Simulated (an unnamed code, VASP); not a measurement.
**One calculation of Sr, two programs**

```xyz
3
Lattice="6.5444 0.0000 0.0000 -3.2722 5.6676 0.0000 0.0000 0.0000 3.9039" Properties=species:S:1:pos:R:3 pbc="T T T"
Sr   -3.2722    5.6676    0.0000
Sr    0.0000    3.7784    1.9519
Sr    3.2722    1.8892    1.9519
```

Alike in both runs: task single point; functional PBEsol; k mesh 6 × 6 × 9; occupations fermi-dirac, width 0.1 eV; no spin polarisation.

|  | VASP | unnamed code |
| --- | --- | --- |
| version | VASP 6.6.1 | unnamed code |
| potentials or method | VASP PAW PBE potentials, release 64 (Sr_sv) | plane waves (420 eV) with PAW, scalar-relativistic |
| plane-wave cutoff (eV) | 520 | 420 |
| valence electrons in the cell | 30 | 30 |

```tsv
	VASP	unnamed code	unnamed code less VASP
pressure (GPa)	1.1	1.1	-0.02
traceless stress, the component that is largest in VASP (GPa)	-0.15	-0.15	+0.003
```

VASP's potentials were made for PBE, not for PBEsol, and the unnamed code warns of the same on its side. The functional is the same, so the differences come from potentials, cutoffs and numerics.
